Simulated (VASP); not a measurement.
# SnO2 (P4_2/mnm) in VASP: single point with r2SCAN

Aim: the single point of SnO2 with r2SCAN.

Program: VASP 6.6.1. These are calculated values, not measurements. Logs are shortened: lines on timing, memory, paths and dates and some standing lists are left out, and cuts for length are marked.

**1. The cell of the first run**

It takes space group P4_2/mnm (No. 136, tetragonal). The conventional cell has a = 4.760 Å, b = 4.760 Å, c = 3.201 Å, α = 90.00°, β = 90.00°, γ = 90.00°. Within 2.7 Å of Sn (site symmetry mmm) lie 6 O at 2.06 to 2.07 Å. Within 2.7 Å of O (site symmetry m2m) lie 3 Sn at 2.06 to 2.07 Å and 1 O at 2.61 Å.

**2. Single point, r2SCAN**

POSCAR

```
SnO2
1.0
    4.7597864925      0.0000000000      0.0000000000
    0.0000000000      4.7597864925      0.0000000000
    0.0000000000      0.0000000000      3.2007107769
Sn O
2 4
Direct
    0.5000000000      0.5000000000      0.0000000000
    0.0000000000      0.0000000000      0.5000000000
    0.6940824076      0.6940824076      0.5000000000
    0.8059175924      0.1940824076      0.0000000000
    0.1940824076      0.8059175924      0.0000000000
    0.3059175924      0.3059175924      0.5000000000
```

INCAR.step1

```
SYSTEM = SnO2
ALGO = Normal ; EDIFF = 1E-4
ENCUT = 520 ; GGA = PE
ISMEAR = 0 ; LASPH = .True.
LCHARG = .False. ; LREAL = .False.
LWAVE = .True. ; NBANDS = 35
NELM = 80 ; PREC = Accurate
SIGMA = 0.02
```

INCAR.step2

```
SYSTEM = SnO2
ALGO = Normal ; EDIFF = 1E-7
ENCUT = 520 ; ISIF = 2
ISMEAR = 0 ; ISTART = 1
LASPH = .True. ; LCHARG = .False.
LMIXTAU = .True. ; LREAL = .False.
LWAVE = .False. ; METAGGA = R2SCAN
NBANDS = 35 ; NELM = 80
PREC = Accurate ; SIGMA = 0.02
```

KPOINTS

```
k-points
0
Gamma
  6 6 8
  0 0 0
```

Potentials or basis: VASP PAW PBE potentials, release 64 (Sn_d, O).

Command:

```
> cat potpaw_PBE.64/Sn_d/POTCAR potpaw_PBE.64/O/POTCAR > POTCAR
> cp INCAR.step1 INCAR
> mpirun -np 1 vasp_std > vasp.out
> cp INCAR.step2 INCAR
> mpirun -np 1 vasp_std > vasp.out
```

OUTCAR:

```text
SYSTEM = SnO2
   EDIFF = 1E-7
   ENCUT = 520
   ISIF = 2
   ISMEAR = 0
   ISTART = 1
   LASPH = .True.
   LREAL = .False.
   METAGGA = R2SCAN
   NELM = 80
   PREC = Accurate

 ion  position               nearest neighbor table
   1  0.500  0.500  0.000-   4 2.06   5 2.06   3 2.07   6 2.07   3 2.07   6 2.07   2 3.73   2 3.73
                             2 3.73   2 3.73   2 3.73   2 3.73   2 3.73   2 3.73
   2  0.000  0.000  0.500-   3 2.06   6 2.06   5 2.07   4 2.07   4 2.07   5 2.07   1 3.73   1 3.73
                             1 3.73   1 3.73   1 3.73   1 3.73   1 3.73   1 3.73
   3  0.694  0.694  0.500-   2 2.06   1 2.07   1 2.07
   4  0.806  0.194  0.000-   1 2.06   2 2.07   2 2.07
   5  0.194  0.806  0.000-   1 2.06   2 2.07   2 2.07
   6  0.306  0.306  0.500-   2 2.06   1 2.07   1 2.07

  LATTYP: Found a simple tetragonal cell.
 ALAT       =     4.7597864925
 C/A-ratio  =     0.6724483928

  Lattice vectors:

 A1 = (   4.7597864925,   0.0000000000,   0.0000000000)
 A2 = (   0.0000000000,   4.7597864925,   0.0000000000)
 A3 = (   0.0000000000,   0.0000000000,   3.2007107769)

Analysis of symmetry for initial positions (statically):
=====================================================================
 Subroutine PRICEL returns:
 Original cell was already a primitive cell.

 Routine SETGRP: Setting up the symmetry group for a
 simple tetragonal supercell.

 Subroutine GETGRP returns: Found 16 space group operations
 (whereof  8 operations were pure point group operations)
 out of a pool of 16 trial point group operations.

The static configuration has the point symmetry D_2h.
 The point group associated with its full space group is D_4h.

Analysis of symmetry for dynamics (positions and initial velocities):
=====================================================================
 Subroutine PRICEL returns:
 Original cell was already a primitive cell.

 Routine SETGRP: Setting up the symmetry group for a
 simple tetragonal supercell.

 Subroutine GETGRP returns: Found 16 space group operations
 (whereof  8 operations were pure point group operations)
 out of a pool of 16 trial point group operations.

The dynamic configuration has the point symmetry D_2h.
 The point group associated with its full space group is D_4h.

 Subroutine INISYM returns: Found 16 space group operations
 (whereof  8 operations are pure point group operations),
 and found     1 'primitive' translations

----------------------------------------------------------------------------------------

                                     Primitive cell

  volume of cell :      72.5139

  direct lattice vectors                    reciprocal lattice vectors
     4.759786492  0.000000000  0.000000000     0.210093457  0.000000000  0.000000000
     0.000000000  4.759786492  0.000000000     0.000000000  0.210093457  0.000000000
     0.000000000  0.000000000  3.200710777     0.000000000  0.000000000  0.312430604

  length of vectors
     4.759786492  4.759786492  3.200710777     0.210093457  0.210093457  0.312430604

  position of ions in fractional coordinates (direct lattice)
     0.500000000  0.500000000  0.000000000
     0.000000000  0.000000000  0.500000000
     0.694082408  0.694082408  0.500000000
     0.805917592  0.194082408  0.000000000
     0.194082408  0.805917592  0.000000000
     0.305917592  0.305917592  0.500000000

  ion indices of the primitive-cell ions
   primitive index   ion index
                 1           1
                 2           2
                 3           3
                 4           4
                 5           5
                 6           6

----------------------------------------------------------------------------------------

 KPOINTS: k-points

Automatic generation of k-mesh.
 Grid dimensions read from file:
 generate k-points for:    6    6    8

 Generating k-lattice:

  Cartesian coordinates                     Fractional coordinates (reciprocal lattice)
     0.035015576  0.000000000  0.000000000     0.166666667  0.000000000  0.000000000
     0.000000000  0.035015576  0.000000000     0.000000000  0.166666667  0.000000000
     0.000000000  0.000000000  0.039053825     0.000000000  0.000000000  0.125000000

  Length of vectors
     0.035015576  0.035015576  0.039053825

  Shift w.r.t. Gamma in fractional coordinates (k-lattice)
     0.000000000  0.000000000  0.000000000

 Subroutine IBZKPT returns following result:
 ===========================================

 Found     50 irreducible k-points:

 Following reciprocal coordinates:
            Coordinates               Weight
  0.000000  0.000000  0.000000      1.000000
  0.166667  0.000000  0.000000      4.000000
  0.333333  0.000000  0.000000      4.000000
  0.500000  0.000000  0.000000      2.000000
  0.166667  0.166667  0.000000      4.000000
  0.333333  0.166667  0.000000      8.000000
[... 16 lines left out ...]
  0.333333  0.000000  0.250000      8.000000
  0.500000  0.000000  0.250000      4.000000
 [... further k-points ...]
   k-points           NKPTS =     50   k-points in BZ     NKDIM =     50   number of bands    NBANDS=     35
   number of dos      NEDOS =    301   number of ions     NIONS =      6
   total plane-waves  NPLWV =  31104
   dimension x,y,z NGX =    36 NGY =   36 NGZ =   24
   dimension x,y,z NGXF=    72 NGYF=   72 NGZF=   48
   ions per type =               2   4
   NGX,Y,Z   is equivalent  to a cutoff of  12.57, 12.57, 12.47 a.u.
   NGXF,Y,Z  is equivalent  to a cutoff of  25.15, 25.15, 24.93 a.u.
 SYSTEM =  SnO2
   PREC   = accura    normal or accurate (medium, high low for compatibility)
   ISTART =      1    job   : 0-new  1-cont  2-samecut
   ICHARG =      0    charge: 1-file 2-atom 10-const
   ISPIN  =      1    spin polarized calculation?
   LNONCOLLINEAR =      F non collinear calculations
   LSORBIT =      F    spin-orbit coupling
   LASPH  =      T    aspherical Exc in radial PAW
   ENCUT  =  520.0 eV  38.22 Ry    6.18 a.u.   8.85  8.85  5.95*2*pi/ulx,y,z
   NELM   =     80;   NELMIN=  2; NELMDL=  0     # of ELM steps
   EDIFF  = 0.1E-06   stopping-criterion for ELM
   LREAL  =      F    real-space projection
   EDIFFG = 0.1E-05   stopping-criterion for IOM
   NSW    =      0    number of steps for IOM
   IBRION =     -1    ionic relax: 0-MD 1-quasi-New 2-CG
   NFREE  =      0    steps in history (QN), initial steepest desc. (CG)
   ISIF   =      2    stress and relaxation
   ISYM   =      2    0-nonsym 1-usesym 2-fastsym
   POTIM  = 0.5000    time-step for ionic-motion
   TEBEG  =    0.0;   TEEND  =   0.0 temperature during run
   PSTRESS=    0.0 pullay stress
   NELECT =      52.0000    total number of electrons
   NUPDOWN=      -1.0000    fix difference up-down
   EMIN   =  10.00;   EMAX   =-10.00  energy-range for DOS
   EFERMI =   0.00;   METHOD = LEGACY
   ISMEAR =     0;   SIGMA  =   0.02  broadening in eV -4-tet -1-fermi 0-gaus
   EFERMI_NEDOS =   21; number of points for ismear=-14 and -15
   IALGO  =     38    algorithm
   IMIX   =      4    mixing-type and parameters
     AMIX     =   0.40;   BMIX     =  1.00
     AMIX_MAG =   1.60;   BMIX_MAG =  1.00
  volume/ion in A,a.u.               =      12.09        81.56
  Fermi-wavevector in a.u.,A,eV,Ry     =   1.465330  2.769072 29.214327  2.147192
  Thomas-Fermi vector in A             =   2.581200
   LORBIT       =      0    0 simple, 1 ext, 2 COOP (PROOUT), +10 PAW based schemes
   METAGGA = R2SCAN    functional components
   LHFCALC =     F    Hartree Fock is set to
   AEXX    =    0.0000 exact exchange contribution
   IVDW    =     0    specifies the selected vdW correction
   LEPSILON=     F    determine dielectric tensor
   LRPA    =     F    only Hartree local field effects (RPA)
 non-spin polarized calculation
 Gauss-broadening in eV      SIGMA  =   0.02
  energy-cutoff  :      520.00
  volume of cell :       72.51
 maximum number of plane-waves:      1992
 NGX is ok and might be reduce to    36
   NGX = 17   NGY = 17   NGZ = 11

 number of electron      52.0000002 magnetization

 Free energy of the ion-electron system (eV)
  ---------------------------------------------------
  ext. energy  EPLUGINS =         0.00000000
  ---------------------------------------------------
  free energy    TOTEN  =       -84.62950106 eV

  energy without entropy =      -84.62950106  energy(sigma->0) =      -84.62950106

 E-fermi :   5.7397     XC(G=0): -11.9699

 val. band max:        5.5583771571   @ k =   0.0000   0.0000   0.0000
 cond. band min:       7.3536470960   @ k =   0.0000   0.0000   0.0000
 fundamental gap:      1.7952699389
 Fermi energy:         5.7396537285

 k-point     1 :       0.0000    0.0000    0.0000
  band No.  band energies     occupation
      1     -16.1789      2.00000
      2     -15.2656      2.00000
      3     -14.9652      2.00000
      4     -14.9652      2.00000
      5     -14.9428      2.00000
      6     -14.9042      2.00000
[... 27 lines left out ...]
     34      18.6563      0.00000
     35      19.0235      0.00000

 k-point     2 :       0.1667    0.0000    0.0000
  band No.  band energies     occupation
      1     -16.1317      2.00000
      2     -15.3248      2.00000
      3     -14.9636      2.00000
      4     -14.9636      2.00000
      5     -14.9447      2.00000
      6     -14.9441      2.00000
[... 27 lines left out ...]
     34      18.6198      0.00000
     35      18.9461      0.00000

 k-point     3 :       0.3333    0.0000    0.0000
  band No.  band energies     occupation
      1     -15.9937      2.00000
      2     -15.5244      2.00000
      3     -14.9701      2.00000
      4     -14.9603      2.00000
      5     -14.9602      2.00000
      6     -14.9510      2.00000
[... 27 lines left out ...]
     34      18.6139      0.00000
     35      18.8845      0.00000
[... 723 lines left out ...]
 k-point    23 :       0.3333    0.0000    0.2500
  band No.  band energies     occupation
      1     -15.8825      2.00000
      2     -15.7214      2.00000
      3     -15.3372      2.00000
      4     -15.0558      2.00000
      5     -14.8438      2.00000
      6     -14.8385      2.00000
[... 27 lines left out ...]
     34      18.6141      0.00000
     35      18.8379      0.00000

 k-point    24 :       0.5000    0.0000    0.2500
  band No.  band energies     occupation
      1     -15.8254      2.00000
      2     -15.8254      2.00000
      3     -15.1850      2.00000
      4     -15.1850      2.00000
      5     -14.8363      2.00000
      6     -14.8363      2.00000
[... 27 lines left out ...]
     34      18.8087      0.00000
     35      19.1011      0.00000

 [... further k-points ...]

------------------------ aborting loop because EDIFF is reached ----------------------------------------

  FORCE on cell =-STRESS in cart. coord.  units (eV):
  Direction    XX          YY          ZZ          XY          YZ          ZX
  --------------------------------------------------------------------------------------
  -------------------------------------------------------------------------------------
  Total        0.4279387      0.4279387      0.6594722      0.0000000      0.0000000      0.0000000
  in kB        9.4552013      9.4552013     14.5708769      0.0000000      0.0000000      0.0000000
  external PRESSURE =      11.1604265 kB  Pullay stress =       0.0000000 kB

 VOLUME and BASIS-vectors are now :
 -----------------------------------------------------------------------------
  energy-cutoff  :      520.00
  volume of cell :       72.51
      direct lattice vectors                 reciprocal lattice vectors
     4.759786492  0.000000000  0.000000000     0.210093457  0.000000000  0.000000000
     0.000000000  4.759786492  0.000000000     0.000000000  0.210093457  0.000000000
     0.000000000  0.000000000  3.200710777     0.000000000  0.000000000  0.312430604

 POSITION                                       TOTAL-FORCE (eV/Angst)
 -----------------------------------------------------------------------------------
      2.37989      2.37989      0.00000         0.000000      0.000000      0.000000
      0.00000      0.00000      1.60036         0.000000      0.000000      0.000000
      3.30368      3.30368      1.60036         0.020650      0.020650      0.000000
      3.83600      0.92379      0.00000        -0.020650      0.020650      0.000000
      0.92379      3.83600      0.00000         0.020650     -0.020650     -0.000000
      1.45610      1.45610      1.60036        -0.020650     -0.020650     -0.000000
 -----------------------------------------------------------------------------------
    total drift:                                0.000000      0.000000      0.000000

  FREE ENERGIE OF THE ION-ELECTRON SYSTEM (eV)
  ---------------------------------------------------
  free  energy   TOTEN  =       -84.6295010627 eV

  energy  without entropy=      -84.6295010627  energy(sigma->0) =      -84.62950106
```

Run time: 5.3 min. Hardware: 1 thread of Intel Xeon Platinum 8259CL at 2.50GHz (Skylake/Cascade Lake), shared host; peak memory 0.24 GiB.

Results:

| Item | Value |
| --- | --- |
| Free energy | -84.6295 eV |
| Pressure | 1.1 GPa |
| Largest force | 0.029 eV/Å |
| Band gap on the k mesh | 1.80 eV, direct |

Forces on the atoms (eV/Å):
```
Sn   0.000  0.000  0.000
Sn   0.000  0.000  0.000
O    0.021  0.021  0.000
O   -0.021  0.021  0.000
O    0.021 -0.021  0.000
O   -0.021 -0.021  0.000
```

Levels at points of the mesh, in eV from the valence-band top:
```csv
k point,band 24,band 25,band 26,band 27,band 28,band 29
"(0.00, 0.00, 0.00)",-0.78,-0.78,0.00,1.80,6.81,7.05
"(0.50, 0.00, 0.00)",-1.17,-0.62,-0.62,5.00,5.00,7.81
"(0.50, 0.50, 0.00)",-1.30,-0.92,-0.92,5.44,5.44,8.22
"(0.00, 0.00, 0.50)",-1.67,-1.27,-1.27,6.87,6.87,10.53
"(0.50, 0.00, 0.50)",-1.11,-0.69,-0.69,7.15,7.15,8.85
"(0.50, 0.50, 0.50)",-0.96,-0.85,-0.85,5.53,5.53,9.65
```

Caveat: the PAW data sets were made with another functional, which shifts forces and pressure a little; spin-orbit coupling is left out, which moves the levels of the heavy elements. r2SCAN opens gaps a little over a GGA but as a rule still falls short of measured ones.
